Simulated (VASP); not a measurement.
Input of a VASP 6.6.1 run:

INCAR

```
PREC     = Accurate       # precision mode
ENCUT    = 500            # plane-wave cutoff, eV
EDIFF    = 1E-6           # SCF threshold, eV
ISMEAR   = 0              # smearing method
SIGMA    = 0.02           # smearing width, eV
LREAL    = False          # projectors in reciprocal space
LASPH    = True           # aspherical terms in the spheres
NELM     = 120            # most SCF steps
ALGO     = Normal         # electronic algorithm
ISIF     = 2              # what is computed and relaxed
LWAVE    = False          # write WAVECAR
LCHARG   = False          # write CHGCAR
GGA      = CA             # functional
NBANDS   = 36             # bands
GGA_COMPAT= False
```

Contents of KPOINTS:

```
Automatic mesh
0
Gamma
  8 8 4
```

Contents of POSCAR:

```
AlGaAs2
1.0
   -2.8089409600      2.8089409600      0.0000000000
   -2.8087329105     -5.6176738705      2.8072430537
    2.8089259860      2.8089259860      5.6148572846
Al Ga As
2 2 4
Direct
    0.0000144067      0.0000288134     -0.0005011829
    0.7502868820      0.5005737640      0.2498858386
    0.5000278915      0.0000557830      0.5009636895
    0.2497054730      0.4994109461      0.7494956743
    0.1877623798      0.3755247597      0.0620841123
    0.9379770158      0.8759540317      0.3132040390
    0.6872028542      0.3744057085      0.5626261235
    0.4370230968      0.8740461937      0.8122417058
```

Potentials or basis: VASP PAW LDA potentials, release 64 (Al, Ga_d, As).

Launch:

```bash
$ cat potpaw_LDA.64/Al/POTCAR potpaw_LDA.64/Ga_d/POTCAR potpaw_LDA.64/As/POTCAR > POTCAR
$ mpirun -np 1 vasp_std > vasp.out
```

Problem. Predict the pressure.

Solution. 0.3 GPa.

Problem. What does it give for the largest force?

Solution. 0.004 eV/Å.

Problem. What does it give for the band gap on the k mesh?

Solution. 1.23 eV.

Forces in eV/Å, atoms in the order of the input:
```
Al   0.001  0.001  0.000
Al   0.001  0.001  0.002
Ga  -0.001 -0.001  0.000
Ga  -0.002 -0.002 -0.003
As   0.000  0.000  0.001
As  -0.001 -0.001  0.002
As  -0.001 -0.001 -0.001
As   0.001  0.001 -0.001
```

A k mesh can miss the band edges.

The LDA single point behind this (8 atoms in its input) needed 7.1 min of wall time on one MPI rank of Intel Xeon 8259CL. The host was shared with other jobs.
